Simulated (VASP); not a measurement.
Write the native input for VASP 6.6.1 that does the following.

- Task: single point
- Functional: PBE
- Dispersion: D3(BJ)
- Potentials or basis: VASP PAW PBE potentials, release 64 (C, F)
- Cutoff: 520 eV
- k mesh: 1 × 1 × 1
- Occupations: fermi-dirac, width 0.02 eV
- Spin: no spin polarisation
- Dipole correction: no
- Further INCAR settings: LREAL = Auto; ALGO = Normal; EDIFF = 1e-07; NBANDS = 154

The structure of CF4 lies in POSCAR:

```
CF4
1.0
    8.9958830000      0.0000000000      0.0000000000
    0.0000000000      8.9958830000      0.0000000000
    0.0000000000      0.0000000000      8.9958830000
C F
8 32
Direct
    1.0436239879      0.3320297212      0.6450708955
    0.4572019033      0.5926496998      0.9900720180
    0.0688977281      0.2964853435      0.1692877372
    0.2376190436      0.8990047065      0.5571156538
    0.8173044433      0.6700935388      0.4564865561
    0.9511472313      0.8311505737      0.0315919201
    0.5179786961      0.1218173207      0.1657265346
    0.6422846395      0.1083686974      0.7045056546
    0.9394480634      0.3145840455      0.5403302800
    1.0657837517      0.2027215490      0.7141219654
    1.1702708857      0.3770626685      0.5823290520
    0.9979854383      0.4339753510      0.7432097592
    0.5139411863      0.6912400651      0.8936553098
    0.5640333616      0.5455962136      1.0819294301
    0.3489881754      0.6570609001      1.0694735400
    0.4015269236      0.4762004903      0.9146650067
    0.1433304550      0.4233991372      0.1923806649
   -0.0770421161      0.3207647985      0.1840725028
    0.0967968860      0.2471507925      0.0320595062
    0.1128930850      0.1947634706      0.2689254570
    0.2710986360      0.9392626088      0.6964755436
    0.0926157464      0.9198846873      0.5326948164
    0.3159395866      0.9818964170      0.4614053037
    0.2711367355      0.7552726075      0.5375455791
    0.7938026497      0.7982285178      0.3850827341
    0.9591958759      0.6290551152      0.4384485730
    0.7889208909      0.6879904295      0.6012652359
    0.7280187525      0.5652118515      0.4009386165
    1.0358214667      0.8640355944     -0.0860648735
    0.9434682664      0.9490679720      0.1216007157
    0.8146113628      0.7949925641     -0.0142873739
    1.0106655581      0.7166104846      0.1050356150
    0.6364258905      0.1787845960      0.0965432357
    0.4726296669      0.2157540921      0.2716507946
    0.4084046341      0.1014781610      0.0672745365
    0.5542695227     -0.0086606102      0.2270614309
    0.7323696355      0.1963808423      0.7835190294
    0.5956600567     -0.0037737128      0.7899894478
    0.5253869626      0.1868872563      0.6571551322
    0.7162228345      0.0540079424      0.5875731630
```

The input as run:

INCAR

```
SYSTEM = CF4
ALGO = Normal
EDIFF = 1E-7
ENCUT = 520
GGA = PE
ISIF = 2
ISMEAR = -1
IVDW = 12
LASPH = .True.
LCHARG = .False.
LREAL = Auto
LWAVE = .False.
NBANDS = 154
NELM = 60
PREC = Accurate
SIGMA = 0.02
```

KPOINTS

```
k-points
0
Gamma
  1 1 1
  0 0 0
```

Potentials or basis: VASP PAW PBE potentials, release 64 (C, F).

Run with:

```console
$ cat potpaw_PBE.64/C/POTCAR potpaw_PBE.64/F/POTCAR > POTCAR
$ mpirun -np 1 vasp_gam > vasp.out
```

Results of the run:

```json
{
 "Pressure": "0.8 GPa",
 "Largest force": "0.487 eV/Å",
 "Band gap on the k mesh": "8.82 eV",
 "Dispersion energy per atom": "-0.029 eV"
}
```

Caveat: the k points lie up to 0.70 Å⁻¹ apart.

Wall time 98 s on 1 thread of Intel(R) Xeon(R) 6975P-C (Granite Rapids) (shared host), peak memory 0.64 GiB.
